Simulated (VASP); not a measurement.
Set up this calculation in VASP 6.6.1, as the native input.

```
Task                   : single point
Functional             : LDA
Potentials or basis    : VASP PAW LDA potentials, release 64 (Si, N)
Cutoff                 : 520 eV
k mesh                 : 4 × 4 × 4
Occupations            : gaussian, width 0.1 eV
Spin                   : no spin polarisation
Dipole correction      : no
Further INCAR settings : ALGO = Normal; EDIFF = 1e-06; NBANDS = 45
```

The structure of Si3N4 lies in POSCAR:

```
Si3N4
1.0
    0.0000000000      3.8447059991      3.8447059991
    3.8447059991      0.0000000000      3.8447059991
    3.8447059991      3.8447059991      0.0000000000
Si N
6 8
Direct
    0.6250000000      0.6250000000      0.1250000000
    0.6250000000      0.1250000000      0.6250000000
    0.1250000000      0.6250000000      0.6250000000
    0.6250000000      0.6250000000      0.6250000000
    0.2500000000      0.2500000000      0.2500000000
    0.0000000000      0.0000000000      0.0000000000
    0.8675701074      0.8675701074      0.8675701074
    0.8527103222      0.3824298926      0.3824298926
    0.3824298926      0.3824298926      0.8527103222
    0.3824298926      0.8527103222      0.3824298926
    0.8675701074      0.8675701074      0.3972896778
    0.8675701074      0.3972896778      0.8675701074
    0.3824298926      0.3824298926      0.3824298926
    0.3972896778      0.8675701074      0.8675701074
```

One way to write it, as run:

INCAR

```
  PREC = Accurate
  ENCUT = 520
  EDIFF = 1E-6
  ISMEAR = 0
  SIGMA = 0.1
  LREAL = False
  LASPH = True
  NELM = 100
  ALGO = Normal
  ISIF = 2
  LWAVE = False
  LCHARG = False
  GGA = CA
  NBANDS = 45
```

KPOINTS

```
Automatic mesh
0
Gamma
  4 4 4
```

Potentials or basis: VASP PAW LDA potentials, release 64 (Si, N).

The run is started by

```sh
$ cat potpaw_LDA.64/Si/POTCAR potpaw_LDA.64/N/POTCAR > POTCAR
$ mpirun -np 1 vasp_std > vasp.out
```

It gave:

The pressure is 0.9 GPa and the largest force is 0.016 eV/Å. The band gap on the k mesh is 3.38 eV.

It took 37 s on 1 thread of Intel Xeon 8481C, on a shared host, peak memory 0.2 GiB.
